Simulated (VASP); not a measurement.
# BN (F-43m) in VASP: elastic constants with PBE

Aim: the elastic constants of BN with PBE.

All numbers are computed with VASP 6.6.1; they aren't measurements. Logs are shortened: lines on timing, memory, paths and dates and some standing lists are left out, and cuts for length are marked.

### Step 1. The cell of the first run

It takes space group F-43m (No. 216, cubic). Conventional cell: a = 3.625 Å, b = 3.625 Å, c = 3.625 Å, α = 90.00°, β = 90.00°, γ = 90.00°. Within 2.1 Å of B (site symmetry -43m) lie 4 N at 1.57 Å. Within 2.1 Å of N (site symmetry -43m) lie 4 B at 1.57 Å.

### Step 2. Elastic constants, PBE

INCAR reads:

```
PREC     = Accurate       # precision mode
ENCUT    = 600            # plane-wave cutoff, eV
EDIFF    = 1E-8           # SCF threshold, eV
ISMEAR   = 0              # smearing method
SIGMA    = 0.01           # smearing width, eV
LREAL    = False          # projectors in reciprocal space
LASPH    = True           # aspherical terms in the spheres
NELM     = 120            # most SCF steps
ALGO     = Normal         # electronic algorithm
ISIF     = 3              # what is computed and relaxed
LWAVE    = False          # write WAVECAR
LCHARG   = False          # write CHGCAR
GGA      = PE             # functional
NBANDS   = 11             # bands
IBRION   = 6              # ionic algorithm
NFREE    = 2            
POTIM    = 0.015          # step
NSW      = 1              # ionic steps
GGA_COMPAT= False
```

KPOINTS reads:

```
regular mesh
0
Gamma
  10 10 10
```

POSCAR reads:

```
BN
1.0
    0.0000000000      1.8123755289      1.8123755289
    1.8123755289      0.0000000000      1.8123755289
    1.8123755289      1.8123755289      0.0000000000
B N
1 1
Direct
    0.0000000000      0.0000000000      0.0000000000
    0.2500000000      0.2500000000      0.2500000000
```

Potentials or basis: VASP PAW PBE potentials, release 64 (B, N).

Command:

```
$ cat potpaw_PBE.64/B/POTCAR potpaw_PBE.64/N/POTCAR > POTCAR
$ mpirun -np 1 vasp_std > vasp.out
```

OUTCAR:

```text
PREC = Accurate
   ENCUT = 600
   EDIFF = 1E-8
   ISMEAR = 0
   LREAL = False
   LASPH = True
   NELM = 120
   ISIF = 3
   GGA = PE
   IBRION = 6
   NFREE = 2
   POTIM = 0.015
   NSW = 1

 ion  position               nearest neighbor table
   1  0.000  0.000  0.000-   2 1.57   2 1.57   2 1.57   2 1.57
   2  0.250  0.250  0.250-   1 1.57   1 1.57   1 1.57   1 1.57

  LATTYP: Found a face centered cubic cell.
 ALAT       =     3.6247510578

  Lattice vectors:

 A1 = (   0.0000000000,   1.8123755289,   1.8123755289)
 A2 = (   1.8123755289,   0.0000000000,   1.8123755289)
 A3 = (   1.8123755289,   1.8123755289,   0.0000000000)

Analysis of symmetry for initial positions (statically):
=====================================================================
 Subroutine PRICEL returns:
 Original cell was already a primitive cell.

 Routine SETGRP: Setting up the symmetry group for a
 face centered cubic supercell.

 Subroutine GETGRP returns: Found 24 space group operations
 (whereof 24 operations were pure point group operations)
 out of a pool of 48 trial point group operations.

The static configuration has the point symmetry T_d .

Analysis of symmetry for dynamics (positions and initial velocities):
=====================================================================
 Subroutine PRICEL returns:
 Original cell was already a primitive cell.

 Routine SETGRP: Setting up the symmetry group for a
 face centered cubic supercell.

 Subroutine GETGRP returns: Found 24 space group operations
 (whereof 24 operations were pure point group operations)
 out of a pool of 48 trial point group operations.

The dynamic configuration has the point symmetry T_d .

 Subroutine INISYM returns: Found 24 space group operations
 (whereof 24 operations are pure point group operations),
 and found     1 'primitive' translations

----------------------------------------------------------------------------------------

                                     Primitive cell

  volume of cell :      11.9062

  direct lattice vectors                    reciprocal lattice vectors
     0.000000000  1.812375529  1.812375529    -0.275881015  0.275881015  0.275881015
     1.812375529  0.000000000  1.812375529     0.275881015 -0.275881015  0.275881015
     1.812375529  1.812375529  0.000000000     0.275881015  0.275881015 -0.275881015

  length of vectors
     2.563086053  2.563086053  2.563086053     0.477839934  0.477839934  0.477839934

  position of ions in fractional coordinates (direct lattice)
     0.000000000  0.000000000  0.000000000
     0.250000000  0.250000000  0.250000000

  ion indices of the primitive-cell ions
   primitive index   ion index
                 1           1
                 2           2

----------------------------------------------------------------------------------------

 KPOINTS: regular mesh

Automatic generation of k-mesh.
 Grid dimensions read from file:
 generate k-points for:   10   10   10

 Generating k-lattice:

  Cartesian coordinates                     Fractional coordinates (reciprocal lattice)
    -0.027588101  0.027588101  0.027588101     0.100000000  0.000000000  0.000000000
     0.027588101 -0.027588101  0.027588101     0.000000000  0.100000000  0.000000000
     0.027588101  0.027588101 -0.027588101     0.000000000  0.000000000  0.100000000

  Length of vectors
     0.047783993  0.047783993  0.047783993

  Shift w.r.t. Gamma in fractional coordinates (k-lattice)
     0.000000000  0.000000000  0.000000000

 Subroutine IBZKPT returns following result:
 ===========================================

 Found     47 irreducible k-points:

 Following reciprocal coordinates:
            Coordinates               Weight
  0.000000  0.000000  0.000000      1.000000
  0.100000  0.000000  0.000000      8.000000
  0.200000  0.000000  0.000000      8.000000
[... 67 lines left out ...]
   AEXX    =    0.0000 exact exchange contribution
   IVDW    =     0    specifies the selected vdW correction
   LEPSILON=     F    determine dielectric tensor
   LRPA    =     F    only Hartree local field effects (RPA)
 finite differences with symmetry
 non-spin polarized calculation
 Gauss-broadening in eV      SIGMA  =   0.01
  energy-cutoff  :      600.00
  volume of cell :       11.91
 maximum number of plane-waves:       411
   NGX = 11   NGY = 11   NGZ = 11

--------------------------------------- Ionic step        1  -------------------------------------------

 number of electron       7.9999999 magnetization

 Free energy of the ion-electron system (eV)
  ---------------------------------------------------
  ext. energy  EPLUGINS =         0.00000000
  ---------------------------------------------------
  free energy    TOTEN  =       -17.45461904 eV

  energy without entropy =      -17.45461904  energy(sigma->0) =      -17.45461904

------------------------ aborting loop because EDIFF is reached ----------------------------------------

  FORCE on cell =-STRESS in cart. coord.  units (eV):
  Direction    XX          YY          ZZ          XY          YZ          ZX
  --------------------------------------------------------------------------------------
  -------------------------------------------------------------------------------------
  Total       -0.0043681     -0.0043681     -0.0043681     -0.0000000     -0.0000000      0.0000000
  in kB       -0.5878025     -0.5878025     -0.5878025     -0.0000000     -0.0000000      0.0000000
  external PRESSURE =      -0.5878025 kB  Pullay stress =       0.0000000 kB
[... 89 lines left out ...]
  FREE ENERGIE OF THE ION-ELECTRON SYSTEM (eV)
  ---------------------------------------------------
  free  energy   TOTEN  =       -17.4481004025 eV

  energy  without entropy=      -17.4481004025  energy(sigma->0) =      -17.44810040

[... ionic steps 4 to 14 ...]

--------------------------------------- Ionic step       15  -------------------------------------------

 number of electron       7.9999999 magnetization

------------------------ aborting loop because EDIFF is reached ----------------------------------------
[... 67 lines left out ...]
--------------------------------------- Ionic step       17  -------------------------------------------

 number of electron       7.9999999 magnetization

 Free energy of the ion-electron system (eV)
  ---------------------------------------------------
  ext. energy  EPLUGINS =         0.00000000
  ---------------------------------------------------
  free energy    TOTEN  =       -17.45194424 eV

  energy without entropy =      -17.45194424  energy(sigma->0) =      -17.45194424

 E-fermi :   7.5075     XC(G=0): -12.7823

 val. band max:        7.4351224649   @ k =   0.0000   0.0000   0.0000
 cond. band min:      11.7513708030   @ k =   0.5000   0.5000   0.0000
 fundamental gap:      4.3162483381
 Fermi energy:         7.5074791825

 k-point     1 :       0.0000    0.0000    0.0000
  band No.  band energies     occupation
      1     -12.8360      2.00000
      2       7.1667      2.00000
      3       7.3053      2.00000
      4       7.4351      2.00000
      5      15.9787      0.00000
      6      16.0805      0.00000
      7      16.1983      0.00000
      8      17.5234      0.00000
      9      31.9020      0.00000
     10      34.9710      0.00000
     11      34.9714      0.00000
[... 309 lines left out ...]
 k-point    24 :       0.4000    0.3000    0.0000
  band No.  band energies     occupation
      1      -9.0926      2.00000
      2       0.5228      2.00000
      3       2.8703      2.00000
      4       3.2647      2.00000
      5      13.3653      0.00000
      6      17.8979      0.00000
      7      22.6606      0.00000
      8      22.8241      0.00000
      9      26.8891      0.00000
     10      34.2068      0.00000
     11      38.8496      0.00000

 [... further k-points ...]

------------------------ aborting loop because EDIFF is reached ----------------------------------------

  FORCE on cell =-STRESS in cart. coord.  units (eV):
  Direction    XX          YY          ZZ          XY          YZ          ZX
  --------------------------------------------------------------------------------------
  -------------------------------------------------------------------------------------
  Total       -0.0011191      0.0010324      0.0010324      0.0000000      0.0220732      0.0000000
  in kB       -0.1505955      0.1389201      0.1389201      0.0000000      2.9703024      0.0000000
  external PRESSURE =       0.0424149 kB  Pullay stress =       0.0000000 kB
[... 17 lines left out ...]
  FREE ENERGIE OF THE ION-ELECTRON SYSTEM (eV)
  ---------------------------------------------------
  free  energy   TOTEN  =       -17.4519442425 eV

  energy  without entropy=      -17.4519442425  energy(sigma->0) =      -17.45194424

 INTERNAL STRAIN TENSORS FROM STRAINED CELLS
 ============================================

 INTERNAL STRAIN TENSOR FOR ION    1 for displacements in x,y,z  (eV/Angst):
          X           Y           Z          XY          YZ          ZX
  --------------------------------------------------------------------------------
  x    -0.00000    -0.00000    -0.00000    -0.00000     1.47330     0.00000
  y    -0.00000    -0.00000    -0.00000    -0.00000     0.00000     1.47353
  z    -0.00000     0.00000     0.00000     1.47297     0.00000     0.00000

 INTERNAL STRAIN TENSORS FROM DISPLACED ATOMS
 ============================================

 INTERNAL STRAIN TENSOR FOR ION    1 for displacements in x,y,z  (eV/Angst):
          X           Y           Z          XY          YZ          ZX
  --------------------------------------------------------------------------------
  x    -0.00000     0.00000     0.00000     0.00000     1.46947     0.00000
  y    -0.00000    -0.00000    -0.00000     0.00000     0.00000     1.46947
  z     0.00000     0.00000    -0.00000     1.46947     0.00000     0.00000

 INTERNAL STRAIN TENSOR FOR ION    2 for displacements in x,y,z  (eV/Angst):
          X           Y           Z          XY          YZ          ZX
  --------------------------------------------------------------------------------
  x     0.00000     0.00000     0.00000     0.00000    -1.47213     0.00000
  y     0.00000    -0.00000     0.00000     0.00000     0.00000    -1.47213
  z     0.00000     0.00000     0.00000    -1.47213     0.00000     0.00000

 Eigenvectors and eigenvalues of the dynamical matrix
 ----------------------------------------------------

   1 f  =   30.859451 THz   193.895646 2PiTHz 1029.360469 cm-1   127.624375 meV
             X         Y         Z           dx          dy          dz
      0.000000  0.000000  0.000000     0.000000    0.751207    0.000000
      0.906188  0.906188  0.906188     0.000000   -0.660067    0.000000
[... 21 lines left out ...]
   6 f/i=    0.000877 THz     0.005510 2PiTHz    0.029254 cm-1     0.003627 meV
             X         Y         Z           dx          dy          dz
      0.000000  0.000000  0.000000     0.000000    0.000000   -0.660067
      0.906188  0.906188  0.906188     0.000000    0.000000   -0.751207

--------------------------------------------------------------------------------------------------------

 ELASTIC MODULI CONTR FROM IONIC RELAXATION (kBar)
 Direction    XX          YY          ZZ          XY          YZ          ZX
 --------------------------------------------------------------------------------
 XX          -0.0000      0.0000      0.0000     -0.0000      0.0000      0.0000
 YY           0.0000     -0.0000      0.0000     -0.0000     -0.0000     -0.0000
 ZZ           0.0000      0.0000     -0.0000      0.0000     -0.0000      0.0000
 XY          -0.0000     -0.0000      0.0000    -12.2463      0.0000      0.0000
 YZ           0.0000     -0.0000     -0.0000      0.0000    -12.2463      0.0000
 ZX           0.0000     -0.0000      0.0000      0.0000      0.0000    -12.2463
 --------------------------------------------------------------------------------

 TOTAL ELASTIC MODULI (kBar)
 Direction    XX          YY          ZZ          XY          YZ          ZX
 --------------------------------------------------------------------------------
 XX        7795.9686   1700.3637   1700.3637      0.0000      0.0000      0.0000
 YY        1700.3637   7795.9686   1700.3637     -0.0000      0.0000      0.0000
 ZZ        1700.3637   1700.3637   7795.9686      0.0000     -0.0000     -0.0000
 XY           0.0000     -0.0000      0.0000   4436.0256      0.0000      0.0000
 YZ           0.0000      0.0000     -0.0000      0.0000   4436.0256      0.0000
 ZX           0.0000      0.0000     -0.0000      0.0000      0.0000   4436.0256
 --------------------------------------------------------------------------------
```

Wall time 3.4 min (1 thread of Intel Xeon (Emerald Rapids), shared host); peak memory 0.2 GiB.

Results:

```yaml
Elastic_constants_C11_C12_C44: 780, 170, 444 GPa
Voigt_bulk_modulus: 373 GPa
Highest_phonon_frequency_at_Γ_LO-TO_splitting_left_out: 1029 cm⁻¹
```

Phonon frequencies in cm⁻¹ (negative: imaginary):
```csv
q point,frequencies
"(0.000, 0.000, 0.000)",0 0 0 1029 1029 1029
```

Elastic tensor in Voigt notation (GPa, in the Cartesian axes of the cell as first typed):
```
780 170 170   0   0   0
170 780 170   0   0   0
170 170 780   0   0   0
  0   0   0 444   0   0
  0   0   0   0 444   0
  0   0   0   0   0 444
```

Clamped-ion elastic tensor (GPa):
```
780 170 170   0   0   0
170 780 170   0   0   0
170 170 780   0   0   0
  0   0   0 445   0   0
  0   0   0   0 445   0
  0   0   0   0   0 445
```
